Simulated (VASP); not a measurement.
Write the native input for VASP 6.6.1 that does the following.

```yaml
Task: single point
Functional: PBEsol
Dispersion: D3(BJ)
Potentials_or_basis: VASP PAW PBE potentials, release 64 (P)
Cutoff: 520 eV
k_mesh: 12 × 12 × 12
Occupations: gaussian, width 0.15 eV
Spin: no spin polarisation
Dipole_correction: no
Further_INCAR_settings: ALGO = Normal; EDIFF = 1e-07; NBANDS = 30
```

The structure of P lies in POSCAR:

```
P
1.0
   -3.3933973681     -1.9591788840      2.7775152918
    3.3933973681     -1.9591788840      2.7775152918
    0.0000000000      3.9183577679      2.7775152918
P
8
Direct
    0.2292932340      0.2292932340      0.2292932340
    0.7412943680      0.7412943680      0.2412943680
    0.7412943680      0.2412943680      0.7412943680
    0.2412943680      0.7412943680      0.7412943680
    0.7587056320      0.7587056320      0.7587056320
    0.2587056320      0.2587056320      0.7587056320
    0.2587056320      0.7587056320      0.2587056320
    0.7587056320      0.2587056320      0.2587056320
```

This cell differs from its parent crystal: atom 1 (P) moved -0.100 Å along Cartesian [0 0 1].

One way to write it, as run:

INCAR

```
PREC = Accurate ; ENCUT = 520
EDIFF = 1E-7 ; ISMEAR = 0
SIGMA = 0.15 ; LREAL = F
LASPH = T ; NELM = 60
ALGO = Normal ; ISIF = 2
LWAVE = F ; LCHARG = T
GGA = PS ; IVDW = 12
LELF = T ; LVHAR = T
NBANDS = 30
```

KPOINTS

```
regular mesh
0
Gamma
  12 12 12
```

Potentials or basis: VASP PAW PBE potentials, release 64 (P).

The run is started by

```console
$ cat potpaw_PBE.64/P/POTCAR > POTCAR
$ mpirun -np 1 vasp_std > vasp.out
```

It gave:

| Quantity | Value |
| --- | --- |
| Pressure | 0.7 GPa |
| Largest force | 0.607 eV/Å |
| Band gap on the k mesh | zero (bands 20 and 21 overlap by 1.97 eV) |
| Dispersion energy per atom | -0.409 eV |

Caveat: the cell differs from its parent crystal (atom 1 (P) moved -0.100 Å along Cartesian [0 0 1]); the PAW data sets were made with another functional, which shifts forces and pressure a little.

Wall time 11 min on 1 thread of Intel Xeon 8259CL, on a shared host, peak memory 0.5 GiB.
